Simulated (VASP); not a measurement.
# CdGe (Pm-3m) in VASP: single point with r2SCAN

Aim: the single point of CdGe with r2SCAN.

Program: VASP 6.6.1. These are calculated values, not measurements. Logs are shortened: lines on timing, memory, paths and dates and some standing lists are left out, and cuts for length are marked.

### Step 1. The cell of the first run

It takes space group Pm-3m (No. 221, cubic). The conventional cell has a = 3.780 Å, b = 3.780 Å, c = 3.780 Å, α = 90.00°, β = 90.00°, γ = 90.00°. Cd (site symmetry m-3m) has 8 Ge at 3.27 Å and 6 Cd at 3.78 Å within 4.3 Å. Within 4.3 Å of Ge (site symmetry m-3m) lie 8 Cd at 3.27 Å and 6 Ge at 3.78 Å.

### Step 2. Single point, r2SCAN

File POSCAR:

```
CdGe
1.0
    3.7803050000      0.0000000000      0.0000000000
    0.0000000000      3.7803050000      0.0000000000
    0.0000000000      0.0000000000      3.7803050000
Cd Ge
1 1
Direct
    0.0000000000      0.0000000000      0.0000000000
    0.5000000000      0.5000000000      0.5000000000
```

File INCAR.step1:

```
SYSTEM = CdGe
PREC = Accurate
ENCUT = 550
ISMEAR = -1
SIGMA = 0.1
LREAL = .FALSE.
LASPH = .TRUE.
NELM = 120
NBANDS = 20
GGA = PE
ALGO = Normal
EDIFF = 1E-5
LWAVE = .TRUE.
LCHARG = .FALSE.
GGA_COMPAT = .FALSE.
```

File INCAR.step2:

```
SYSTEM = CdGe
PREC = Accurate
ENCUT = 550
EDIFF = 1E-6
ISMEAR = -1
SIGMA = 0.1
LREAL = .FALSE.
LASPH = .TRUE.
NELM = 120
ALGO = Normal
ISIF = 2
LWAVE = .FALSE.
LCHARG = .FALSE.
METAGGA = R2SCAN
LMIXTAU = .TRUE.
NBANDS = 20
ISTART = 1
GGA_COMPAT = .FALSE.
```

File KPOINTS:

```
Automatic mesh
0
G
  9 9 9
  0 0 0
```

Potentials or basis: VASP PAW PBE potentials, release 64 (Cd, Ge_d).

Run with:

```
$ cat potpaw_PBE.64/Cd/POTCAR potpaw_PBE.64/Ge_d/POTCAR > POTCAR
$ cp INCAR.step1 INCAR
$ mpirun -np 1 vasp_std > vasp.out
$ cp INCAR.step2 INCAR
$ mpirun -np 1 vasp_std > vasp.out
```

OUTCAR:

```text
SYSTEM = CdGe
   PREC = Accurate
   ENCUT = 550
   EDIFF = 1E-6
   ISMEAR = -1
   LREAL = .FALSE.
   LASPH = .TRUE.
   NELM = 120
   ISIF = 2
   METAGGA = R2SCAN
   ISTART = 1

 ion  position               nearest neighbor table
   1  0.000  0.000  0.000-   2 3.27   2 3.27   2 3.27   2 3.27   2 3.27   2 3.27   2 3.27   2 3.27

   2  0.500  0.500  0.500-   1 3.27   1 3.27   1 3.27   1 3.27   1 3.27   1 3.27   1 3.27   1 3.27

  LATTYP: Found a simple cubic cell.
 ALAT       =     3.7803050000

  Lattice vectors:

 A1 = (   3.7803050000,   0.0000000000,   0.0000000000)
 A2 = (   0.0000000000,   3.7803050000,   0.0000000000)
 A3 = (   0.0000000000,   0.0000000000,   3.7803050000)

Analysis of symmetry for initial positions (statically):
=====================================================================
 Subroutine PRICEL returns:
 Original cell was already a primitive cell.

 Routine SETGRP: Setting up the symmetry group for a
 simple cubic supercell.

 Subroutine GETGRP returns: Found 48 space group operations
 (whereof 48 operations were pure point group operations)
 out of a pool of 48 trial point group operations.

The static configuration has the point symmetry O_h .

Analysis of symmetry for dynamics (positions and initial velocities):
=====================================================================
 Subroutine PRICEL returns:
 Original cell was already a primitive cell.

 Routine SETGRP: Setting up the symmetry group for a
 simple cubic supercell.

 Subroutine GETGRP returns: Found 48 space group operations
 (whereof 48 operations were pure point group operations)
 out of a pool of 48 trial point group operations.

The dynamic configuration has the point symmetry O_h .

 Subroutine INISYM returns: Found 48 space group operations
 (whereof 48 operations are pure point group operations),
 and found     1 'primitive' translations

----------------------------------------------------------------------------------------

                                     Primitive cell

  volume of cell :      54.0232

  direct lattice vectors                    reciprocal lattice vectors
     3.780305000  0.000000000  0.000000000     0.264528920  0.000000000  0.000000000
     0.000000000  3.780305000  0.000000000     0.000000000  0.264528920  0.000000000
     0.000000000  0.000000000  3.780305000     0.000000000  0.000000000  0.264528920

  length of vectors
     3.780305000  3.780305000  3.780305000     0.264528920  0.264528920  0.264528920

  position of ions in fractional coordinates (direct lattice)
     0.000000000  0.000000000  0.000000000
     0.500000000  0.500000000  0.500000000

  ion indices of the primitive-cell ions
   primitive index   ion index
                 1           1
                 2           2

----------------------------------------------------------------------------------------

 KPOINTS: Automatic mesh

Automatic generation of k-mesh.
 Grid dimensions read from file:
 generate k-points for:    9    9    9

 Generating k-lattice:

  Cartesian coordinates                     Fractional coordinates (reciprocal lattice)
     0.029392102  0.000000000  0.000000000     0.111111111  0.000000000  0.000000000
     0.000000000  0.029392102  0.000000000     0.000000000  0.111111111  0.000000000
     0.000000000  0.000000000  0.029392102     0.000000000  0.000000000  0.111111111

  Length of vectors
     0.029392102  0.029392102  0.029392102

  Shift w.r.t. Gamma in fractional coordinates (k-lattice)
     0.000000000  0.000000000  0.000000000

 Subroutine IBZKPT returns following result:
 ===========================================

 Found     35 irreducible k-points:

 Following reciprocal coordinates:
            Coordinates               Weight
  0.000000  0.000000  0.000000      1.000000
  0.111111  0.000000  0.000000      6.000000
  0.222222  0.000000  0.000000      6.000000
  0.333333  0.000000  0.000000      6.000000
  0.444444  0.000000  0.000000      6.000000
  0.111111  0.111111  0.000000     12.000000
[... 16 lines left out ...]
  0.333333  0.333333  0.111111     24.000000
  0.444444  0.333333  0.111111     48.000000
 [... further k-points ...]
   k-points           NKPTS =     35   k-points in BZ     NKDIM =     35   number of bands    NBANDS=     20
   number of dos      NEDOS =    301   number of ions     NIONS =      2
   total plane-waves  NPLWV =  27000
   dimension x,y,z NGX =    30 NGY =   30 NGZ =   30
   dimension x,y,z NGXF=    60 NGYF=   60 NGZF=   60
   ions per type =               1   1
   NGX,Y,Z   is equivalent  to a cutoff of  13.19, 13.19, 13.19 a.u.
   NGXF,Y,Z  is equivalent  to a cutoff of  26.39, 26.39, 26.39 a.u.
 SYSTEM =  CdGe
   PREC   = accura    normal or accurate (medium, high low for compatibility)
   ISTART =      1    job   : 0-new  1-cont  2-samecut
   ICHARG =      0    charge: 1-file 2-atom 10-const
   ISPIN  =      1    spin polarized calculation?
   LNONCOLLINEAR =      F non collinear calculations
   LSORBIT =      F    spin-orbit coupling
   LASPH  =      T    aspherical Exc in radial PAW
   ENCUT  =  550.0 eV  40.42 Ry    6.36 a.u.   7.23  7.23  7.23*2*pi/ulx,y,z
   NELM   =    120;   NELMIN=  2; NELMDL=  0     # of ELM steps
   EDIFF  = 0.1E-05   stopping-criterion for ELM
   LREAL  =      F    real-space projection
   EDIFFG = 0.1E-04   stopping-criterion for IOM
   NSW    =      0    number of steps for IOM
   IBRION =     -1    ionic relax: 0-MD 1-quasi-New 2-CG
   NFREE  =      0    steps in history (QN), initial steepest desc. (CG)
   ISIF   =      2    stress and relaxation
   ISYM   =      2    0-nonsym 1-usesym 2-fastsym
   POTIM  = 0.5000    time-step for ionic-motion
   TEBEG  =    0.0;   TEEND  =   0.0 temperature during run
   PSTRESS=    0.0 pullay stress
   NELECT =      26.0000    total number of electrons
   NUPDOWN=      -1.0000    fix difference up-down
   EMIN   =  10.00;   EMAX   =-10.00  energy-range for DOS
   EFERMI =   0.00;   METHOD = LEGACY
   ISMEAR =    -1;   SIGMA  =   0.10  broadening in eV -4-tet -1-fermi 0-gaus
   EFERMI_NEDOS =   21; number of points for ismear=-14 and -15
   IALGO  =     38    algorithm
   IMIX   =      4    mixing-type and parameters
     AMIX     =   0.40;   BMIX     =  1.00
     AMIX_MAG =   1.60;   BMIX_MAG =  1.00
  volume/ion in A,a.u.               =      27.01       182.28
  Fermi-wavevector in a.u.,A,eV,Ry     =   1.282938  2.424402 22.394247  1.645931
  Thomas-Fermi vector in A             =   2.415220
   LORBIT       =      0    0 simple, 1 ext, 2 COOP (PROOUT), +10 PAW based schemes
   METAGGA = R2SCAN    functional components
   LHFCALC =     F    Hartree Fock is set to
   AEXX    =    0.0000 exact exchange contribution
   IVDW    =     0    specifies the selected vdW correction
   LEPSILON=     F    determine dielectric tensor
   LRPA    =     F    only Hartree local field effects (RPA)
 non-spin polarized calculation
  energy-cutoff  :      550.00
  volume of cell :       54.02
 maximum number of plane-waves:      1602
 NGX is ok and might be reduce to    30

 number of electron      25.9999989 magnetization

 Free energy of the ion-electron system (eV)
  ---------------------------------------------------
  ext. energy  EPLUGINS =         0.00000000
  ---------------------------------------------------
  free energy    TOTEN  =       -32.82475137 eV

  energy without entropy =      -32.78839375  energy(sigma->0) =      -32.80657256

 E-fermi :   2.4696     XC(G=0): -10.4795

 val. band max:        2.4579260191   @ k =   0.3333   0.2222   0.2222
 cond. band min:       2.4875213129   @ k =   0.2222   0.1111   0.0000
 fundamental gap:      0.0295952938
 Fermi energy:         2.4695763369

 k-point     1 :       0.0000    0.0000    0.0000
  band No.  band energies     occupation
      1     -23.0525      2.00000
      2     -23.0525      2.00000
      3     -23.0468      2.00000
      4     -23.0468      2.00000
      5     -23.0468      2.00000
      6      -7.7157      2.00000
[... 12 lines left out ...]
     19      13.1307      0.00000
     20      13.1307      0.00000

 k-point     2 :       0.1111    0.0000    0.0000
  band No.  band energies     occupation
      1     -23.0525      2.00000
      2     -23.0514      2.00000
      3     -23.0471      2.00000
      4     -23.0471      2.00000
      5     -23.0467      2.00000
      6      -7.6024      2.00000
[... 12 lines left out ...]
     19      12.4964      0.00000
     20      12.4964      0.00000

 k-point     3 :       0.2222    0.0000    0.0000
  band No.  band energies     occupation
      1     -23.0523      2.00000
      2     -23.0486      2.00000
      3     -23.0479      2.00000
      4     -23.0479      2.00000
      5     -23.0466      2.00000
      6      -7.2786      2.00000
[... 12 lines left out ...]
     19      11.1399      0.00000
     20      12.2174      0.00000

 k-point     4 :       0.3333    0.0000    0.0000
  band No.  band energies     occupation
      1     -23.0522      2.00000
      2     -23.0487      2.00000
      3     -23.0487      2.00000
      4     -23.0465      2.00000
      5     -23.0454      2.00000
      6      -6.8149      2.00000
[... 12 lines left out ...]
     19       9.7789      0.00000
     20      13.3262      0.00000

 k-point     5 :       0.4444    0.0000    0.0000
  band No.  band energies     occupation
      1     -23.0521      2.00000
      2     -23.0493      2.00000
      3     -23.0493      2.00000
      4     -23.0464      2.00000
      5     -23.0433      2.00000
      6      -6.6128      2.00000
[... 12 lines left out ...]
     19       9.7165      0.00000
     20      12.4118      0.00000

 k-point     6 :       0.1111    0.1111    0.0000
  band No.  band energies     occupation
      1     -23.0519      2.00000
      2     -23.0508      2.00000
      3     -23.0474      2.00000
      4     -23.0471      2.00000
      5     -23.0470      2.00000
      6      -7.4957      2.00000
[... 12 lines left out ...]
     19      12.1289      0.00000
     20      12.9051      0.00000

 k-point     7 :       0.2222    0.1111    0.0000
  band No.  band energies     occupation
      1     -23.0516      2.00000
      2     -23.0482      2.00000
      3     -23.0482      2.00000
      4     -23.0478      2.00000
      5     -23.0469      2.00000
      6      -7.2023      2.00000
[... 12 lines left out ...]
     19      11.0856      0.00000
     20      12.6778      0.00000
[... 277 lines left out ...]
 k-point    20 :       0.2222    0.2222    0.1111
  band No.  band energies     occupation
      1     -23.0492      2.00000
      2     -23.0490      2.00000
      3     -23.0481      2.00000
      4     -23.0481      2.00000
      5     -23.0465      2.00000
      6      -6.9987      2.00000
[... 12 lines left out ...]
     19      11.4286      0.00000
     20      12.6312      0.00000

 k-point    21 :       0.3333    0.2222    0.1111
  band No.  band energies     occupation
      1     -23.0500      2.00000
      2     -23.0490      2.00000
      3     -23.0487      2.00000
      4     -23.0480      2.00000
      5     -23.0436      2.00000
      6      -6.9121      2.00000
[... 12 lines left out ...]
     19      12.0432      0.00000
     20      13.9902      0.00000

 k-point    22 :       0.4444    0.2222    0.1111
  band No.  band energies     occupation
      1     -23.0507      2.00000
      2     -23.0496      2.00000
      3     -23.0486      2.00000
      4     -23.0480      2.00000
      5     -23.0416      2.00000
      6      -6.8873      2.00000
[... 12 lines left out ...]
     19      12.2108      0.00000
     20      13.9216      0.00000

 k-point    23 :       0.3333    0.3333    0.1111
  band No.  band energies     occupation
      1     -23.0511      2.00000
      2     -23.0490      2.00000
      3     -23.0489      2.00000
      4     -23.0475      2.00000
      5     -23.0415      2.00000
      6      -6.9559      2.00000
[... 12 lines left out ...]
     19      13.0114      0.00000
     20      14.5709      0.00000

 k-point    24 :       0.4444    0.3333    0.1111
  band No.  band energies     occupation
      1     -23.0518      2.00000
      2     -23.0496      2.00000
      3     -23.0489      2.00000
      4     -23.0471      2.00000
      5     -23.0398      2.00000
      6      -6.9830      2.00000
[... 12 lines left out ...]
     19      12.4341      0.00000
     20      14.2798      0.00000

 [... further k-points ...]
[... 5 lines left out ...]
  --------------------------------------------------------------------------------------
  -------------------------------------------------------------------------------------
  Total       -2.9242681     -2.9242681     -2.9242681      0.0000000      0.0000000     -0.0000000
  in kB      -86.7255861    -86.7255861    -86.7255861      0.0000000      0.0000000     -0.0000000
  external PRESSURE =     -86.7255861 kB  Pullay stress =       0.0000000 kB

 VOLUME and BASIS-vectors are now :
 -----------------------------------------------------------------------------
  energy-cutoff  :      550.00
  volume of cell :       54.02
      direct lattice vectors                 reciprocal lattice vectors
     3.780305000  0.000000000  0.000000000     0.264528920  0.000000000  0.000000000
     0.000000000  3.780305000  0.000000000     0.000000000  0.264528920  0.000000000
     0.000000000  0.000000000  3.780305000     0.000000000  0.000000000  0.264528920

 POSITION                                       TOTAL-FORCE (eV/Angst)
 -----------------------------------------------------------------------------------
      0.00000      0.00000      0.00000         0.000000      0.000000      0.000000
      1.89015      1.89015      1.89015         0.000000      0.000000      0.000000
 -----------------------------------------------------------------------------------
    total drift:                                0.000000      0.000000      0.000000

  FREE ENERGIE OF THE ION-ELECTRON SYSTEM (eV)
  ---------------------------------------------------
  free  energy   TOTEN  =       -32.8247513709 eV

  energy  without entropy=      -32.7883937470  energy(sigma->0) =      -32.80657256
```

It took 3.7 min on 1 thread of Intel Xeon 8481C, shared host; peak memory 0.19 GiB.

Results:

* Free energy: -32.8248 eV
* Pressure: -8.7 GPa
* Band gap on the k mesh: zero (bands 13 and 14 overlap by 3.44 eV)

Levels at points of the mesh, in eV from the Fermi level:
```csv
k point,band 10,band 11,band 12,band 13,band 14,band 15,band 16,band 17
"(0.00, 0.00, 0.00)",-8.85,-8.85,-0.10,0.79,0.79,0.79,6.05,6.05
```

Caveat: the cell stands under tension; the PAW data sets were made with another functional, which shifts forces and pressure a little.

The gap in the log of VASP goes by the Fermi energy; the results here count the filled bands.